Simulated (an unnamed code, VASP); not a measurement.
**Two plane-wave programs on RbAl2**

The input INCAR:

```
SYSTEM = RbAl2
PREC = Accurate
ENCUT = 520
EDIFF = 1E-6
ISMEAR = 0
SIGMA = 0.1
LREAL = .FALSE.
LASPH = .TRUE.
NELM = 60
ALGO = Fast
ISIF = 2
LWAVE = .FALSE.
LCHARG = .FALSE.
GGA = PE
NBANDS = 24
```

The input KPOINTS:

```
regular mesh
0
G
  6 6 2
  0 0 0
```

The input POSCAR:

```
RbAl2
1.0
    3.4102684542      0.0000000000      0.0000000000
   -1.7051342271      2.9533791151      0.0000000000
    0.0000000000      0.0000000000     13.2645458400
Rb Al
2 4
Direct
    0.3333333333      0.6666666667      0.2500000000
    0.6666666667      0.3333333333      0.7500000000
    0.3333333333      0.6666666667      0.6275000000
    0.6666666667      0.3333333333      0.1275000000
    0.3333333333      0.6666666667      0.8725000000
    0.6666666667      0.3333333333      0.3725000000
```

Input for the unnamed code:

```yaml
crystal:
  lattice:
    - [3.4102684542, 0.0, 0.0]
    - [-1.7051342271, 2.9533791151, 0.0]
    - [0.0, 0.0, 13.26454584]
  atoms:
    - { symbol: Rb, position: [0.3333333333, 0.6666666667, 0.25] }
    - { symbol: Rb, position: [0.6666666667, 0.3333333333, 0.75] }
    - { symbol: Al, position: [0.3333333333, 0.6666666667, 0.6275] }
    - { symbol: Al, position: [0.6666666667, 0.3333333333, 0.1275] }
    - { symbol: Al, position: [0.3333333333, 0.6666666667, 0.8725] }
    - { symbol: Al, position: [0.6666666667, 0.3333333333, 0.3725] }
basis:
  ecutwfc: 420
kpoints:
  mp_grid: { grid: [6, 6, 2] }
hamiltonian:
  xc: pbe
scf:
  occupations: { method: gaussian, width: 0.1 }
  lower_state_search: "off"
output:
  forces: true
  stress: true
  eigenvalues: true
```

Alike in both runs: task single point; functional PBE; k mesh 6 × 6 × 2; occupations gaussian, width 0.1 eV; no spin polarisation.

```csv
,VASP,unnamed code
version,VASP 6.6.1,unnamed code
potentials or method,"VASP PAW PBE potentials, release 64 (Rb_sv, Al)","scalar-relativistic, plane waves, PAW"
plane-wave cutoff (eV),520,420
valence electrons in the cell,30,30
```

```csv
,VASP,unnamed code,unnamed code less VASP
gap on the k mesh at the Fermi level (eV),none,none,-
rms of the force components (eV/Å),2.351,2.341,-0.0097
```

Atom by atom the forces differ by 0.010 eV/Å (rms over components). A gap of «none» marks a metal or a gap that the smearing closes.

Run times:

- unnamed code: 2.8 s of wall time on 1 thread of an Arm Neoverse V1, started by `dft run input.yaml --threads 1 --pin off --max-ram 2560MiB --backend cpu --events-out ev --progress --plain --runs-dir out`.

Each time is that of a single run on a shared host, so it is rough. A run may also have computed things that aren't shown. The unnamed code was a development build.
